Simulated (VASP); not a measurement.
# WS2 (P6_3/mmc) in VASP: notebook

WS2 is run at these levels: PBE; tasks: single point, relaxation of cell and atoms.

Program: VASP 6.6.1. These are calculated values, not measurements. Logs are shortened: lines on timing, memory, paths and dates and some standing lists are left out, and cuts for length are marked.

### 1 The cell of the first run

Symmetry: P6_3/mmc, No. 194, hexagonal system. Conventional cell: a = 3.180 Å, b = 3.180 Å, c = 12.500 Å, α = 90.00°, β = 90.00°, γ = 120.00°. W (site symmetry -6m2) has 6 S at 2.45 Å and 6 W at 3.18 Å within 3.2 Å. Within 3.2 Å of S (site symmetry 3m) lie 3 W at 2.45 Å and 6 S at 3.18 Å.

### 2 Single point, PBE

File INCAR:

```
  PREC = Accurate
  ENCUT = 520
  EDIFF = 1E-6
  ISMEAR = 0
  SIGMA = 0.1
  LREAL = False
  LASPH = True
  NELM = 80
  ALGO = Normal
  ISIF = 2
  LWAVE = False
  LCHARG = False
  GGA = PE
  NBANDS = 35
```

File KPOINTS:

```
Automatic mesh
0
Gamma
  6 6 2
```

File POSCAR:

```
WS2
1.0
    3.1799995600      0.0000000000      0.0000000000
   -1.5899997800      2.7539604100      0.0000000000
    0.0000000000      0.0000000000     12.5000000000
W S
2 4
Direct
    0.3333333300      0.6666666700      0.2500000000
    0.6666666700      0.3333333300      0.7500000000
    0.3333333300      0.6666666700      0.6200000000
    0.6666666700      0.3333333300      0.1200000000
    0.3333333300      0.6666666700      0.8800000000
    0.6666666700      0.3333333300      0.3800000000
```

Potentials or basis: VASP PAW PBE potentials, release 64 (W_sv, S).

Command:

```console
cat potpaw_PBE.64/W_sv/POTCAR potpaw_PBE.64/S/POTCAR > POTCAR
mpirun -np 1 vasp_std > vasp.out
```

OUTCAR:

```text
PREC = Accurate
   ENCUT = 520
   EDIFF = 1E-6
   ISMEAR = 0
   LREAL = False
   LASPH = True
   NELM = 80
   ISIF = 2
   GGA = PE

 ion  position               nearest neighbor table
   1  0.333  0.667  0.250-   4 2.45   6 2.45   4 2.45   6 2.45   4 2.45   6 2.45
   2  0.667  0.333  0.750-   3 2.45   5 2.45   3 2.45   5 2.45   3 2.45   5 2.45
   3  0.333  0.667  0.620-   2 2.45   2 2.45   2 2.45
   4  0.667  0.333  0.120-   1 2.45   1 2.45   1 2.45
   5  0.333  0.667  0.880-   2 2.45   2 2.45   2 2.45
   6  0.667  0.333  0.380-   1 2.45   1 2.45   1 2.45

  LATTYP: Found a hexagonal cell.
 ALAT       =     3.1799995600
 C/A-ratio  =     3.9308181539

  Lattice vectors:

 A1 = (   3.1799995600,   0.0000000000,   0.0000000000)
 A2 = (  -1.5899997800,   2.7539604100,   0.0000000000)
 A3 = (   0.0000000000,   0.0000000000,  12.5000000000)

Analysis of symmetry for initial positions (statically):
=====================================================================
 Subroutine PRICEL returns:
 Original cell was already a primitive cell.

 Routine SETGRP: Setting up the symmetry group for a
 hexagonal supercell.

 Subroutine GETGRP returns: Found 24 space group operations
 (whereof 12 operations were pure point group operations)
 out of a pool of 24 trial point group operations.

The static configuration has the point symmetry D_3d.
 The point group associated with its full space group is D_6h.

Analysis of symmetry for dynamics (positions and initial velocities):
=====================================================================
 Subroutine PRICEL returns:
 Original cell was already a primitive cell.

 Routine SETGRP: Setting up the symmetry group for a
 hexagonal supercell.

 Subroutine GETGRP returns: Found 24 space group operations
 (whereof 12 operations were pure point group operations)
 out of a pool of 24 trial point group operations.

The dynamic configuration has the point symmetry D_3d.
 The point group associated with its full space group is D_6h.

 Subroutine INISYM returns: Found 24 space group operations
 (whereof 12 operations are pure point group operations),
 and found     1 'primitive' translations

----------------------------------------------------------------------------------------

                                     Primitive cell

  volume of cell :     109.4699

  direct lattice vectors                    reciprocal lattice vectors
     3.179999560  0.000000000  0.000000000     0.314465452  0.181556713  0.000000000
    -1.589999780  2.753960410  0.000000000     0.000000000  0.363113426  0.000000000
     0.000000000  0.000000000 12.500000000     0.000000000  0.000000000  0.080000000

  length of vectors
     3.179999560  3.179999566 12.500000000     0.363113427  0.363113426  0.080000000

  position of ions in fractional coordinates (direct lattice)
     0.333333330  0.666666670  0.250000000
     0.666666670  0.333333330  0.750000000
     0.333333330  0.666666670  0.620000000
     0.666666670  0.333333330  0.120000000
     0.333333330  0.666666670  0.880000000
     0.666666670  0.333333330  0.380000000

  ion indices of the primitive-cell ions
   primitive index   ion index
                 1           1
                 2           2
                 3           3
                 4           4
                 5           5
                 6           6

----------------------------------------------------------------------------------------

 KPOINTS: Automatic mesh

Automatic generation of k-mesh.
 Grid dimensions read from file:
 generate k-points for:    6    6    2

 Generating k-lattice:

  Cartesian coordinates                     Fractional coordinates (reciprocal lattice)
     0.052410909  0.030259452  0.000000000     0.166666667  0.000000000  0.000000000
     0.000000000  0.060518904  0.000000000     0.000000000  0.166666667  0.000000000
     0.000000000  0.000000000  0.040000000     0.000000000  0.000000000  0.500000000

  Length of vectors
     0.060518904  0.060518904  0.040000000

  Shift w.r.t. Gamma in fractional coordinates (k-lattice)
     0.000000000  0.000000000  0.000000000

 Subroutine IBZKPT returns following result:
 ===========================================

 Found     14 irreducible k-points:

 Following reciprocal coordinates:
            Coordinates               Weight
  0.000000  0.000000  0.000000      1.000000
  0.166667  0.000000  0.000000      6.000000
  0.333333  0.000000  0.000000      6.000000
  0.500000  0.000000  0.000000      3.000000
  0.166667  0.166667  0.000000      6.000000
  0.333333  0.166667  0.000000     12.000000
  0.333333  0.333333  0.000000      2.000000
  0.000000  0.000000  0.500000      1.000000
  0.166667  0.000000  0.500000      6.000000
  0.333333  0.000000  0.500000      6.000000
  0.500000  0.000000  0.500000      3.000000
  0.166667  0.166667  0.500000      6.000000
  0.333333  0.166667  0.500000     12.000000
  0.333333  0.333333  0.500000      2.000000
   k-points           NKPTS =     14   k-points in BZ     NKDIM =     14   number of bands    NBANDS=     35
   number of dos      NEDOS =    301   number of ions     NIONS =      6
   total plane-waves  NPLWV =  55296
   dimension x,y,z NGX =    24 NGY =   24 NGZ =   96
   dimension x,y,z NGXF=    48 NGYF=   48 NGZF=  192
   ions per type =               2   4
   NGX,Y,Z   is equivalent  to a cutoff of  12.55, 12.55, 12.77 a.u.
   NGXF,Y,Z  is equivalent  to a cutoff of  25.09, 25.09, 25.54 a.u.
 SYSTEM =  unknown system
   PREC   = accura    normal or accurate (medium, high low for compatibility)
   ISTART =      0    job   : 0-new  1-cont  2-samecut
   ICHARG =      2    charge: 1-file 2-atom 10-const
   ISPIN  =      1    spin polarized calculation?
   LNONCOLLINEAR =      F non collinear calculations
   LSORBIT =      F    spin-orbit coupling
   LASPH  =      T    aspherical Exc in radial PAW
   ENCUT  =  520.0 eV  38.22 Ry    6.18 a.u.   5.91  5.91 23.24*2*pi/ulx,y,z
   NELM   =     80;   NELMIN=  2; NELMDL= -5     # of ELM steps
   EDIFF  = 0.1E-05   stopping-criterion for ELM
   LREAL  =      F    real-space projection
   EDIFFG = 0.1E-04   stopping-criterion for IOM
   NSW    =      0    number of steps for IOM
   IBRION =     -1    ionic relax: 0-MD 1-quasi-New 2-CG
   NFREE  =      0    steps in history (QN), initial steepest desc. (CG)
   ISIF   =      2    stress and relaxation
   ISYM   =      2    0-nonsym 1-usesym 2-fastsym
   POTIM  = 0.5000    time-step for ionic-motion
   TEBEG  =    0.0;   TEEND  =   0.0 temperature during run
   PSTRESS=    0.0 pullay stress
   NELECT =      52.0000    total number of electrons
   NUPDOWN=      -1.0000    fix difference up-down
   EMIN   =  10.00;   EMAX   =-10.00  energy-range for DOS
   EFERMI =   0.00;   METHOD = LEGACY
   ISMEAR =     0;   SIGMA  =   0.10  broadening in eV -4-tet -1-fermi 0-gaus
   EFERMI_NEDOS =   21; number of points for ismear=-14 and -15
   IALGO  =     38    algorithm
   IMIX   =      4    mixing-type and parameters
     AMIX     =   0.40;   BMIX     =  1.00
     AMIX_MAG =   1.60;   BMIX_MAG =  1.00
  volume/ion in A,a.u.               =      18.24       123.12
  Fermi-wavevector in a.u.,A,eV,Ry     =   1.277353  2.413848 22.199693  1.631631
  Thomas-Fermi vector in A             =   2.409958
   LORBIT       =      0    0 simple, 1 ext, 2 COOP (PROOUT), +10 PAW based schemes
   GGA     = PE    functional components
   LHFCALC =     F    Hartree Fock is set to
   AEXX    =    0.0000 exact exchange contribution
   IVDW    =     0    specifies the selected vdW correction
   LEPSILON=     F    determine dielectric tensor
   LRPA    =     F    only Hartree local field effects (RPA)
 non-spin polarized calculation
 Gauss-broadening in eV      SIGMA  =   0.10
  energy-cutoff  :      520.00
  volume of cell :      109.47
 maximum number of plane-waves:      2976
 NGX is ok and might be reduce to    24
   NGX = 11   NGY = 11   NGZ = 47

 number of electron      52.0000006 magnetization

 Free energy of the ion-electron system (eV)
  ---------------------------------------------------
  ext. energy  EPLUGINS =         0.00000000
  ---------------------------------------------------
  free energy    TOTEN  =       -47.15858542 eV

  energy without entropy =      -47.15858542  energy(sigma->0) =      -47.15858542

 E-fermi :   7.4547     XC(G=0): -10.8541

 val. band max:        6.9579165423   @ k =   0.0000   0.0000   0.0000
 cond. band min:       7.9651329374   @ k =   0.1667   0.1667   0.0000
 fundamental gap:      1.0072163951
 Fermi energy:         7.4546504284

 k-point     1 :       0.0000    0.0000    0.0000
  band No.  band energies     occupation
      1     -67.5677      2.00000
      2     -67.5676      2.00000
      3     -31.7829      2.00000
      4     -31.7829      2.00000
      5     -31.6156      2.00000
      6     -31.6156      2.00000
[... 27 lines left out ...]
     34       9.4596      0.00000
     35      11.7674      0.00000

 k-point     2 :       0.1667    0.0000    0.0000
  band No.  band energies     occupation
      1     -67.5635      2.00000
      2     -67.5635      2.00000
      3     -31.7684      2.00000
      4     -31.7684      2.00000
      5     -31.6977      2.00000
      6     -31.6977      2.00000
[... 27 lines left out ...]
     34      10.0745      0.00000
     35      13.2285      0.00000

 k-point     3 :       0.3333    0.0000    0.0000
  band No.  band energies     occupation
      1     -67.5553      2.00000
      2     -67.5553      2.00000
      3     -31.8585      2.00000
      4     -31.8585      2.00000
      5     -31.7394      2.00000
      6     -31.7393      2.00000
[... 27 lines left out ...]
     34      10.9344      0.00000
     35      12.6982      0.00000
[... 343 lines left out ...]
 k-point    13 :       0.3333    0.1667    0.5000
  band No.  band energies     occupation
      1     -67.5512      2.00000
      2     -67.5512      2.00000
      3     -31.8970      2.00000
      4     -31.8970      2.00000
      5     -31.7340      2.00000
      6     -31.7340      2.00000
[... 27 lines left out ...]
     34      11.1586      0.00000
     35      12.7733      0.00000

 k-point    14 :       0.3333    0.3333    0.5000
  band No.  band energies     occupation
      1     -67.5491      2.00000
      2     -67.5491      2.00000
      3     -31.8543      2.00000
      4     -31.8543      2.00000
      5     -31.8270      2.00000
      6     -31.8270      2.00000
[... 27 lines left out ...]
     34      11.6503      0.00000
     35      13.3081      0.00000

------------------------ aborting loop because EDIFF is reached ----------------------------------------

  FORCE on cell =-STRESS in cart. coord.  units (eV):
  Direction    XX          YY          ZZ          XY          YZ          ZX
  --------------------------------------------------------------------------------------
  -------------------------------------------------------------------------------------
  Total       -1.4208556     -1.4208556     -4.7769257     -0.0000000      0.0000000      0.0000000
  in kB      -20.7953269    -20.7953270    -69.9140241     -0.0000000      0.0000000      0.0000000
  external PRESSURE =     -37.1682260 kB  Pullay stress =       0.0000000 kB

 VOLUME and BASIS-vectors are now :
 -----------------------------------------------------------------------------
  energy-cutoff  :      520.00
  volume of cell :      109.47
      direct lattice vectors                 reciprocal lattice vectors
     3.179999560  0.000000000  0.000000000     0.314465452  0.181556713  0.000000000
    -1.589999780  2.753960410  0.000000000     0.000000000  0.363113426  0.000000000
     0.000000000  0.000000000 12.500000000     0.000000000  0.000000000  0.080000000

 POSITION                                       TOTAL-FORCE (eV/Angst)
 -----------------------------------------------------------------------------------
     -0.00000      1.83597      3.12500         0.000000      0.000000      0.000000
      1.59000      0.91799      9.37500        -0.000000      0.000000      0.000000
     -0.00000      1.83597      7.75000         0.000000      0.000000      1.052874
      1.59000      0.91799      1.50000        -0.000000     -0.000000      1.052874
     -0.00000      1.83597     11.00000         0.000000      0.000000     -1.052874
      1.59000      0.91799      4.75000        -0.000000     -0.000000     -1.052874
 -----------------------------------------------------------------------------------
    total drift:                               -0.000010      0.000006     -0.000000

  FREE ENERGIE OF THE ION-ELECTRON SYSTEM (eV)
  ---------------------------------------------------
  free  energy   TOTEN  =       -47.1585854180 eV

  energy  without entropy=      -47.1585854180  energy(sigma->0) =      -47.15858542
```

Run time: 40 s. Hardware: 1 thread of Intel Xeon Platinum 8259CL at 2.50GHz (Skylake/Cascade Lake), shared host; peak memory 0.23 GiB.

What came out:

| Property | Result |
| --- | --- |
| Free energy | -47.1586 eV |
| Pressure | -3.7 GPa |
| Largest force | 1.053 eV/Å |
| Band gap on the k mesh | 1.01 eV, indirect (least direct gap 1.87 eV) |

Forces in eV/Å, atoms in the order of the input:
```
W    0.000  0.000  0.000
W    0.000  0.000  0.000
S    0.000  0.000  1.053
S    0.000  0.000  1.053
S    0.000  0.000 -1.053
S    0.000  0.000 -1.053
```

Stress tensor (GPa, compression positive):
```
-2.08  0.00  0.00
 0.00 -2.08  0.00
 0.00  0.00 -6.99
```

Caveat: spin-orbit coupling is left out, which moves the levels of the heavy elements; this functional lacks dispersion, which binds the layers, so the pressure and a relaxed spacing across them are unreliable; forces of over 1 eV/Å act on the atoms, so gaps and moduli don't describe the material at rest.

### 3 Single point, PBE

This run uses another cell than the first one, of 20.61 Å³/atom, 1.129 times its volume.

File INCAR:

```
SYSTEM = WS2
PREC = Accurate
ENCUT = 520
EDIFF = 1E-6
ISMEAR = 0
SIGMA = 0.1
LREAL = .FALSE.
LASPH = .TRUE.
NELM = 100
ALGO = Normal
ISIF = 2
LWAVE = .FALSE.
LCHARG = .FALSE.
GGA = PE
NBANDS = 35
```

File KPOINTS:

```
Automatic mesh
0
G
  6 6 2
  0 0 0
```

File POSCAR:

```
WS2
1.0
    3.1882172883      0.0000000000      0.0000000000
   -1.5941086441      2.7610771644      0.0000000000
    0.0000000000      0.0000000000     14.0443161817
W S
2 4
Direct
    0.3333333333      0.6666666667      0.2500000000
    0.6666666667      0.3333333333      0.7500000000
    0.3333333333      0.6666666667      0.6381428065
    0.6666666667      0.3333333333      0.1381428065
    0.3333333333      0.6666666667      0.8618571935
    0.6666666667      0.3333333333      0.3618571935
```

Potentials or basis: VASP PAW PBE potentials, release 64 (W_sv, S).

Command:

```console
cat potpaw_PBE.64/W_sv/POTCAR potpaw_PBE.64/S/POTCAR > POTCAR
mpirun -np 1 vasp_std > vasp.out
```

It took 47 s on 1 thread of Intel Xeon Platinum 8259CL at 2.50GHz (Skylake/Cascade Lake), shared host; peak memory 0.25 GiB.

The run converged. Its results:

| Property | Result |
| --- | --- |
| Free energy | -47.3560 eV |
| Pressure | 0.0 GPa |
| Band gap on the k mesh | 1.53 eV, indirect (least direct gap 1.78 eV) |

Stress tensor (GPa, compression positive):
```
-0.03  0.00  0.00
 0.00 -0.03  0.00
 0.00  0.00  0.11
```

Levels at points of the mesh, in eV from the valence-band top:
```csv
k point,band 22,band 23,band 24,band 25,band 26,band 27,band 28,band 29,band 30,band 31
"(0.00, 0.00, 0.00)",-1.90,-1.89,-1.89,-0.59,0.00,2.59,2.59,2.59,2.59,2.73
"(0.50, 0.00, 0.00)",-2.41,-1.57,-1.54,-1.22,-1.19,2.55,2.56,2.95,3.05,3.58
"(0.00, 0.00, 0.50)",-1.89,-1.89,-1.89,-0.23,-0.23,2.59,2.59,2.59,2.59,2.74
"(0.50, 0.00, 0.50)",-2.42,-1.56,-1.56,-1.21,-1.21,2.56,2.56,3.00,3.00,3.75
```

Caveat: spin-orbit coupling is left out, which moves the levels of the heavy elements; this functional lacks dispersion, which binds the layers, so the pressure and a relaxed spacing across them are unreliable. A k mesh can miss the band edges.

(Continued in part 2 of 2.)
